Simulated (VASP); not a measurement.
# SrO (P6_3/mmc) in VASP: a series of runs

The runs below take SrO through single point, relaxation of cell and atoms, with r2SCAN.

Everything below comes from runs of VASP 6.6.1. Logs are shortened: lines on timing, memory, paths and dates and some standing lists are left out, and cuts for length are marked.

**1. The cell of the first run**

The structure is hexagonal, space group P6_3/mmc (No. 194). Conventional cell: a = 3.596 Å, b = 3.596 Å, c = 12.193 Å, α = 90.00°, β = 90.00°, γ = 120.00°. Within 3.4 Å of Sr (site symmetry -3m) lie 6 O at 2.56 Å. Sr (site symmetry -6m2) has 6 O at 2.59 Å within 3.4 Å. O (site symmetry 3m) has 6 Sr at 2.56 to 2.59 Å and 1 O at 3.09 Å within 3.4 Å.

**2. Single point, r2SCAN**

The input, POSCAR:

```
SrO
1.0
    3.5959923405      0.0000000000      0.0000000000
   -1.7979961702      3.1142207187      0.0000000000
    0.0000000000      0.0000000000     12.1932192978
Sr O
4 4
Direct
    0.0000000000      0.0000000000      0.0000000000
    0.3333333333      0.6666666667      0.2500000000
    0.0000000000      0.0000000000      0.5000000000
    0.6666666667      0.3333333333      0.7500000000
    0.6666666667      0.3333333333      0.1231119001
    0.6666666667      0.3333333333      0.3768880999
    0.3333333333      0.6666666667      0.6231119001
    0.3333333333      0.6666666667      0.8768880999
```

The input, INCAR.step1:

```
ALGO = Normal
EDIFF = 1E-4
ENCUT = 520
GGA = PE
ISMEAR = 0
LASPH = True
LCHARG = False
LREAL = False
LWAVE = True
NBANDS = 42
NELM = 80
PREC = Accurate
SIGMA = 0.02
```

The input, INCAR.step2:

```
ALGO = Normal
EDIFF = 1E-6
ENCUT = 520
ISIF = 2
ISMEAR = 0
ISTART = 1
LASPH = True
LCHARG = False
LMIXTAU = True
LREAL = False
LWAVE = False
METAGGA = R2SCAN
NBANDS = 42
NELM = 80
PREC = Accurate
SIGMA = 0.02
```

The input, KPOINTS:

```
k-points
0
Gamma
  6 6 3
```

Potentials or basis: VASP PAW PBE potentials, release 64 (Sr_sv, O).

On the command line:

```sh
$ cat potpaw_PBE.64/Sr_sv/POTCAR potpaw_PBE.64/O/POTCAR > POTCAR
$ cp INCAR.step1 INCAR
$ mpirun -np 1 vasp_std > vasp.out
$ cp INCAR.step2 INCAR
$ mpirun -np 1 vasp_std > vasp.out
```

OUTCAR:

```text
EDIFF = 1E-6
   ENCUT = 520
   ISIF = 2
   ISMEAR = 0
   ISTART = 1
   LASPH = True
   LREAL = False
   METAGGA = R2SCAN
   NELM = 80
   PREC = Accurate

 ion  position               nearest neighbor table
   1  0.000  0.000  0.000-   5 2.56   8 2.56   8 2.56   5 2.56   5 2.56   8 2.56   2 3.69   4 3.69
                             2 3.69   4 3.69   2 3.69   4 3.69
   2  0.333  0.667  0.250-   5 2.59   6 2.59   5 2.59   6 2.59   5 2.59   6 2.59   1 3.69   3 3.69
                             1 3.69   3 3.69   1 3.69   3 3.69
   3  0.000  0.000  0.500-   6 2.56   7 2.56   7 2.56   6 2.56   6 2.56   7 2.56   2 3.69   4 3.69
                             2 3.69   4 3.69   2 3.69   4 3.69
   4  0.667  0.333  0.750-   7 2.59   8 2.59   7 2.59   8 2.59   7 2.59   8 2.59   1 3.69   3 3.69
                             1 3.69   3 3.69   1 3.69   3 3.69
   5  0.667  0.333  0.123-   1 2.56   1 2.56   1 2.56   2 2.59   2 2.59   2 2.59
   6  0.667  0.333  0.377-   3 2.56   3 2.56   3 2.56   2 2.59   2 2.59   2 2.59
   7  0.333  0.667  0.623-   3 2.56   3 2.56   3 2.56   4 2.59   4 2.59   4 2.59
   8  0.333  0.667  0.877-   1 2.56   1 2.56   1 2.56   4 2.59   4 2.59   4 2.59

  LATTYP: Found a hexagonal cell.
 ALAT       =     3.5959923405
 C/A-ratio  =     3.3907801083

  Lattice vectors:

 A1 = (   3.5959923405,   0.0000000000,   0.0000000000)
 A2 = (  -1.7979961702,   3.1142207187,   0.0000000000)
 A3 = (   0.0000000000,   0.0000000000,  12.1932192978)

Analysis of symmetry for initial positions (statically):
=====================================================================
 Subroutine PRICEL returns:
 Original cell was already a primitive cell.

 Routine SETGRP: Setting up the symmetry group for a
 hexagonal supercell.

 Subroutine GETGRP returns: Found 24 space group operations
 (whereof 12 operations were pure point group operations)
 out of a pool of 24 trial point group operations.

The static configuration has the point symmetry D_3d.
 The point group associated with its full space group is D_6h.

Analysis of symmetry for dynamics (positions and initial velocities):
=====================================================================
 Subroutine PRICEL returns:
 Original cell was already a primitive cell.

 Routine SETGRP: Setting up the symmetry group for a
 hexagonal supercell.

 Subroutine GETGRP returns: Found 24 space group operations
 (whereof 12 operations were pure point group operations)
 out of a pool of 24 trial point group operations.

The dynamic configuration has the point symmetry D_3d.
 The point group associated with its full space group is D_6h.

 Subroutine INISYM returns: Found 24 space group operations
 (whereof 12 operations are pure point group operations),
 and found     1 'primitive' translations

----------------------------------------------------------------------------------------

                                     Primitive cell

  volume of cell :     136.5484

  direct lattice vectors                    reciprocal lattice vectors
     3.595992341  0.000000000  0.000000000     0.278087355  0.160553809  0.000000000
    -1.797996170  3.114220719  0.000000000     0.000000000  0.321107619  0.000000000
     0.000000000  0.000000000 12.193219298     0.000000000  0.000000000  0.082012795

  length of vectors
     3.595992341  3.595992340 12.193219298     0.321107619  0.321107619  0.082012795

  position of ions in fractional coordinates (direct lattice)
     0.000000000  0.000000000  0.000000000
     0.333333333  0.666666667  0.250000000
     0.000000000  0.000000000  0.500000000
     0.666666667  0.333333333  0.750000000
     0.666666667  0.333333333  0.123111900
     0.666666667  0.333333333  0.376888100
     0.333333333  0.666666667  0.623111900
     0.333333333  0.666666667  0.876888100

  ion indices of the primitive-cell ions
   primitive index   ion index
                 1           1
                 2           2
                 3           3
                 4           4
                 5           5
                 6           6
[... 49 lines left out ...]
   LORBIT       =      0    0 simple, 1 ext, 2 COOP (PROOUT), +10 PAW based schemes
   METAGGA = R2SCAN    functional components
   LHFCALC =     F    Hartree Fock is set to
   AEXX    =    0.0000 exact exchange contribution
   IVDW    =     0    specifies the selected vdW correction
   LEPSILON=     F    determine dielectric tensor
   LRPA    =     F    only Hartree local field effects (RPA)
 non-spin polarized calculation
 Gauss-broadening in eV      SIGMA  =   0.02
  energy-cutoff  :      520.00
  volume of cell :      136.55
 maximum number of plane-waves:      3717
 NGX is ok and might be reduce to    28

 number of electron      63.9999998 magnetization

 Free energy of the ion-electron system (eV)
  ---------------------------------------------------
  ext. energy  EPLUGINS =         0.00000000
  ---------------------------------------------------
  free energy    TOTEN  =      -107.83690176 eV

  energy without entropy =     -107.83690176  energy(sigma->0) =     -107.83690176

 E-fermi :   1.7935     XC(G=0): -10.5583

 val. band max:        1.6098096576   @ k =   0.0000   0.0000   0.0000
 cond. band min:       5.2357441823   @ k =   0.5000   0.0000   0.0000
 fundamental gap:      3.6259345247
 Fermi energy:         1.7935296768

 k-point     1 :       0.0000    0.0000    0.0000
  band No.  band energies     occupation
      1     -32.3273      2.00000
      2     -32.3187      2.00000
      3     -31.9319      2.00000
      4     -31.9222      2.00000
      5     -16.0179      2.00000
      6     -15.4780      2.00000
[... 34 lines left out ...]
     41       8.5027      0.00000
     42       9.0996      0.00000

 k-point     2 :       0.1667    0.0000    0.0000
  band No.  band energies     occupation
      1     -32.3009      2.00000
      2     -32.2943      2.00000
      3     -31.9067      2.00000
      4     -31.8993      2.00000
      5     -15.8173      2.00000
      6     -15.4789      2.00000
[... 529 lines left out ...]
     41      10.5491      0.00000
     42      10.7674      0.00000

 k-point    14 :       0.3333    0.3333    0.3333
  band No.  band energies     occupation
      1     -32.2077      2.00000
      2     -32.2077      2.00000
      3     -31.8171      2.00000
      4     -31.8171      2.00000
      5     -15.7468      2.00000
      6     -15.7468      2.00000
[... 34 lines left out ...]
     41      10.3541      0.00000
     42      10.3541      0.00000

------------------------ aborting loop because EDIFF is reached ----------------------------------------

  FORCE on cell =-STRESS in cart. coord.  units (eV):
  Direction    XX          YY          ZZ          XY          YZ          ZX
  --------------------------------------------------------------------------------------
  -------------------------------------------------------------------------------------
  Total        0.4599655      0.4599655      0.4506939      0.0000000      0.0000000      0.0000000
  in kB        5.3969616      5.3969616      5.2881745      0.0000000      0.0000000      0.0000000
  external PRESSURE =       5.3606992 kB  Pullay stress =       0.0000000 kB

 VOLUME and BASIS-vectors are now :
 -----------------------------------------------------------------------------
  energy-cutoff  :      520.00
  volume of cell :      136.55
      direct lattice vectors                 reciprocal lattice vectors
     3.595992341  0.000000000  0.000000000     0.278087355  0.160553809  0.000000000
    -1.797996170  3.114220719  0.000000000     0.000000000  0.321107619  0.000000000
     0.000000000  0.000000000 12.193219298     0.000000000  0.000000000  0.082012795

 POSITION                                       TOTAL-FORCE (eV/Angst)
 -----------------------------------------------------------------------------------
      0.00000      0.00000      0.00000         0.000000      0.000000      0.000000
     -0.00000      2.07615      3.04830        -0.000000      0.000000      0.000000
      0.00000      0.00000      6.09661         0.000000      0.000000      0.000000
      1.79800      1.03807      9.14491         0.000000     -0.000000     -0.000000
      1.79800      1.03807      1.50113        -0.000000      0.000000      0.004454
      1.79800      1.03807      4.59548        -0.000000      0.000000     -0.004454
     -0.00000      2.07615      7.59774         0.000000     -0.000000      0.004454
     -0.00000      2.07615     10.69209         0.000000     -0.000000     -0.004454
 -----------------------------------------------------------------------------------
    total drift:                                0.000000     -0.000000      0.000000

  FREE ENERGIE OF THE ION-ELECTRON SYSTEM (eV)
  ---------------------------------------------------
  free  energy   TOTEN  =      -107.8369017644 eV

  energy  without entropy=     -107.8369017644  energy(sigma->0) =     -107.83690176
```

It took 7.5 min on 1 thread of Intel Xeon 6975P-C (Granite Rapids), shared host; peak memory 0.31 GiB.

What came out:

- Free energy: -107.8369 eV
- Pressure: 0.5 GPa
- Largest force: 0.004 eV/Å
- Band gap on the k mesh: 3.63 eV (least direct gap 3.78 eV)

Forces in eV/Å, atoms in the order of the input:
```
Sr   0.000  0.000  0.000
Sr   0.000  0.000  0.000
Sr   0.000  0.000  0.000
Sr   0.000  0.000  0.000
O    0.000  0.000  0.004
O    0.000  0.000 -0.004
O    0.000  0.000  0.004
O    0.000  0.000 -0.004
```

Levels at points of the mesh, in eV from the valence-band top:
| k point | band 28 | band 29 | band 30 | band 31 | band 32 | band 33 | band 34 | band 35 | band 36 | band 37 |
| --- | --- | --- | --- | --- | --- | --- | --- | --- | --- | --- |
| (0.00, 0.00, 0.00) | -0.55 | -0.55 | -0.41 | -0.41 | 0.00 | 4.02 | 5.26 | 6.15 | 6.33 | 6.40 |
| (0.50, 0.00, 0.00) | -0.90 | -0.85 | -0.76 | -0.32 | -0.16 | 3.63 | 4.98 | 5.04 | 6.56 | 7.50 |

Caveat: the PAW data sets were made with another functional, which shifts forces and pressure a little.

**3. Relaxation of cell and atoms, r2SCAN**

The input, POSCAR:

```
SrO
1.0
    3.6486256868      0.0000000000      0.0000000000
   -1.8243128434      3.1598025336      0.0000000000
    0.0000000000      0.0000000000      5.9581186232
Sr O
2 2
Direct
    0.0000000000      0.0000000000      0.0000000000
    0.0000000000      0.0000000000      0.5000000000
    0.3333333333      0.6666666667      0.2500000000
    0.6666666667      0.3333333333      0.7500000000
```

The input, INCAR.step1:

```
ALGO     = Normal         # electronic algorithm
EDIFF    = 1E-4           # SCF threshold, eV
ENCUT    = 600            # plane-wave cutoff, eV
GGA      = PE             # functional
ISMEAR   = 0              # smearing method
LASPH    = True           # aspherical terms in the spheres
LCHARG   = False          # write CHGCAR
LREAL    = False          # projectors in reciprocal space
LWAVE    = True           # write WAVECAR
NELM     = 100            # most SCF steps
PREC     = Accurate       # precision mode
SIGMA    = 0.02           # smearing width, eV
```

The input, INCAR.step2:

```
ALGO     = Normal         # electronic algorithm
EDIFF    = 1E-6           # SCF threshold, eV
EDIFFG   = -0.01          # ionic threshold
ENCUT    = 600            # plane-wave cutoff, eV
IBRION   = 2              # ionic algorithm
ISIF     = 3              # what is computed and relaxed
ISMEAR   = 0              # smearing method
ISTART   = 1            
LASPH    = True           # aspherical terms in the spheres
LCHARG   = False          # write CHGCAR
LMIXTAU  = True         
LREAL    = False          # projectors in reciprocal space
LWAVE    = False          # write WAVECAR
METAGGA  = R2SCAN         # meta-GGA
NELM     = 100            # most SCF steps
NSW      = 65             # ionic steps
PREC     = Accurate       # precision mode
SIGMA    = 0.02           # smearing width, eV
```

The input, KPOINTS:

```
k-points
0
Gamma
  6 6 6
```

Potentials or basis: VASP PAW PBE potentials, release 64 (Sr_sv, O).

On the command line:

```sh
$ cat potpaw_PBE.64/Sr_sv/POTCAR potpaw_PBE.64/O/POTCAR > POTCAR
$ cp INCAR.step1 INCAR
$ mpirun -np 1 vasp_std > vasp.out
$ cp INCAR.step2 INCAR
$ mpirun -np 1 vasp_std > vasp.out
```

Run time: 11 min. Hardware: 1 thread of Intel Xeon 6975P-C (Granite Rapids), shared host; peak memory 0.24 GiB.

It converged, with:

| Property | Result |
| --- | --- |
| Free energy | -53.5085 eV |
| Relaxed volume | 17.29 Å³/atom |
| Relaxed cell | a = 3.569 Å, b = 3.569 Å, c = 6.268 Å, α = 90.00°, β = 90.00°, γ = 120.00° |
| Space group after relaxing (to 0.1 Å) | P6_3/mmc (No. 194) |
| Energy gained by relaxing | 37.5 meV/atom |
| Ionic steps | 5 |
| Pressure after relaxing | 0.0 GPa |
| Band gap on the k mesh | 3.93 eV |

The path:
```csv
step,energy change (eV),largest force (eV/Å),pressure (GPa),volume (Å³)
1,0.0000,0.0000,1.03,68.69
2,-0.1490,0.0000,-0.66,69.67
3,-0.1490,0.0000,-0.64,69.66
4,-0.1500,0.0000,0.23,68.97
5,-0.1501,0.0000,0.00,69.15
```

Final structure:
```
Sr O
1.0
     3.56913    0.00000    0.00000
    -1.78457    3.09096    0.00000
     0.00000    0.00000    6.26789
Sr O
2 2
Direct
  0.00000 0.00000 0.00000
  0.00000 0.00000 0.50000
  0.33333 0.66667 0.25000
  0.66667 0.33333 0.75000
```

Levels at points of the mesh, in eV from the valence-band top:
```tsv
k point	band 12	band 13	band 14	band 15	band 16	band 17	band 18	band 19	band 20
(0.00, 0.00, 0.00)	-0.97	-0.97	-0.14	0.00	0.00	3.93	4.99	7.11	7.11
(0.50, 0.00, 0.00)	-1.46	-1.10	-0.57	-0.28	-0.10	4.15	6.25	7.44	8.02
(0.00, 0.00, 0.50)	-1.27	-0.52	-0.52	-0.52	-0.52	5.87	5.87	7.11	7.11
(0.50, 0.00, 0.50)	-1.39	-0.84	-0.84	-0.61	-0.61	5.33	5.33	8.78	8.78
```

Caveat: the PAW data sets were made with another functional, which shifts forces and pressure a little.

**4. Relaxation of cell and atoms, r2SCAN**

The input, POSCAR:

```
SrO
1.0
    3.6486256868      0.0000000000      0.0000000000
   -1.8243128434      3.1598025336      0.0000000000
    0.0000000000      0.0000000000      5.9581186232
Sr O
2 2
Direct
    0.0000000000      0.0000000000      0.0000000000
    0.3333333333      0.6666666667      0.5000000000
    0.6666666667      0.3333333333      0.2500000000
    0.6666666667      0.3333333333      0.7500000000
```

The input, INCAR.step1:

```
SYSTEM = SrO
PREC     = Accurate       ! precision mode
ENCUT    = 600            ! plane-wave cutoff, eV
ISMEAR   = 0              ! smearing method
SIGMA    = 0.02           ! smearing width, eV
LREAL    = .False.        ! projectors in reciprocal space
LASPH    = .True.         ! aspherical terms in the spheres
NELM     = 100            ! most SCF steps
GGA      = PE             ! functional
ALGO     = Normal         ! electronic algorithm
EDIFF    = 1E-4           ! SCF threshold, eV
LWAVE    = .True.         ! write WAVECAR
LCHARG   = .False.        ! write CHGCAR
```

The input, INCAR.step2:

```
SYSTEM = SrO
PREC     = Accurate       ! precision mode
ENCUT    = 600            ! plane-wave cutoff, eV
EDIFF    = 1E-6           ! SCF threshold, eV
ISMEAR   = 0              ! smearing method
SIGMA    = 0.02           ! smearing width, eV
LREAL    = .False.        ! projectors in reciprocal space
LASPH    = .True.         ! aspherical terms in the spheres
NELM     = 100            ! most SCF steps
ALGO     = Normal         ! electronic algorithm
ISIF     = 3              ! what is computed and relaxed
LWAVE    = .False.        ! write WAVECAR
LCHARG   = .False.        ! write CHGCAR
METAGGA  = R2SCAN         ! meta-GGA
LMIXTAU  = .True.       
IBRION   = 2              ! ionic algorithm
NSW      = 65             ! ionic steps
EDIFFG   = -0.01          ! ionic threshold
ISTART   = 1
```

The input, KPOINTS:

```
Automatic mesh
0
Gamma
  6 6 6
  0 0 0
```

On the command line:

```sh
$ cat potpaw_PBE.64/Sr_sv/POTCAR potpaw_PBE.64/O/POTCAR > POTCAR
$ cp INCAR.step1 INCAR
$ mpirun -np 1 vasp_std > vasp.out
$ cp INCAR.step2 INCAR
$ mpirun -np 1 vasp_std > vasp.out
```

It took 16 min on 1 thread of Intel Xeon 6975P-C (Granite Rapids), shared host; peak memory 0.24 GiB.

Results (log left out):

```yaml
Free_energy: -53.7526 eV
Relaxed_volume: 17.00 Å³/atom
Relaxed_cell: a = 3.554 Å, b = 3.554 Å, c = 6.218 Å, α = 90.00°, β = 90.00°, γ = 120.00°
Space_group_after_relaxing_to_0.1_Å: P6_3/mmc (No. 194)
Energy_gained_by_relaxing: 30.9 meV/atom
Ionic_steps: 7
Pressure_after_relaxing: 0.0 GPa
Band_gap_on_the_k_mesh: 3.49 eV (least direct gap 3.67 eV)
```

The path:
```tsv
step	energy change (eV)	largest force (eV/Å)	pressure (GPa)	volume (Å³)
1	0.0000	0.0000	-0.31	68.69
2	-0.1224	0.0000	-0.29	68.27
3	-0.1234	0.0000	-0.29	68.22
4	-0.1234	0.0000	-0.29	68.23
5	-0.1235	0.0000	0.11	67.93
6	-0.1236	0.0000	0.00	68.01
7	-0.1236	0.0000	0.00	68.00
```

Final structure:
```cif
data_structure
_symmetry_space_group_name_H-M 'P 1'
_symmetry_Int_Tables_number 1
_cell_length_a 3.5538
_cell_length_b 3.5538
_cell_length_c 6.2176
_cell_angle_alpha 90.000
_cell_angle_beta 90.000
_cell_angle_gamma 120.000
_cell_volume 68.00
loop_
_atom_site_label
_atom_site_type_symbol
_atom_site_fract_x
_atom_site_fract_y
_atom_site_fract_z
_atom_site_occupancy
Sr1 Sr 0.00000 0.00000 0.00000 1
Sr2 Sr 0.33333 0.66667 0.50000 1
O1 O 0.66667 0.33333 0.25000 1
O2 O 0.66667 0.33333 0.75000 1
```

Levels at points of the mesh, in eV from the valence-band top:
| k point | band 12 | band 13 | band 14 | band 15 | band 16 | band 17 | band 18 | band 19 | band 20 |
| --- | --- | --- | --- | --- | --- | --- | --- | --- | --- |
| (0.00, 0.00, 0.00) | -1.04 | -1.04 | -0.79 | -0.79 | 0.00 | 3.67 | 5.44 | 5.68 | 6.73 |
| (0.50, 0.00, 0.00) | -1.49 | -1.44 | -1.37 | -0.55 | -0.25 | 3.49 | 6.15 | 6.54 | 8.78 |
| (0.00, 0.00, 0.50) | -1.57 | -0.94 | -0.94 | -0.94 | -0.94 | 5.17 | 5.17 | 6.54 | 6.54 |
| (0.50, 0.00, 0.50) | -1.74 | -1.25 | -1.25 | -1.00 | -1.00 | 4.74 | 4.74 | 7.28 | 7.28 |

Caveat: the PAW data sets were made with another functional, which shifts forces and pressure a little.

**5. The runs side by side**

```csv
task,cell,k mesh,cutoff (eV),gap on the mesh (eV),pressure (GPa),relaxed volume (Å³/atom)
single point,"a = 3.596, b = 3.596, c = 12.193 Å, angles 90.0, 90.0, 120.0°, 8 atoms, atomic positions A",6 × 6 × 3,520,3.63,0.5,-
relaxation of cell and atoms,"relaxed from a = 3.649, b = 3.649, c = 5.958 Å, angles 90.0, 90.0, 120.0°, 4 atoms, atomic positions B",6 × 6 × 6,600,3.93,0.0,17.29
relaxation of cell and atoms,"relaxed from a = 3.649, b = 3.649, c = 5.958 Å, angles 90.0, 90.0, 120.0°, 4 atoms, atomic positions C",6 × 6 × 6,600,3.49,0.0,17.00
```

Alike in all rows: level r2SCAN; potentials or basis VASP PAW PBE potentials, release 64 (Sr_sv, O); no spin polarisation; smearing gaussian 0.02 eV.

Caveats: the PAW data sets were made with another functional, which shifts forces and pressure a little.

Total energies depend on the potentials used, so only differences within one code and one set of settings carry meaning.
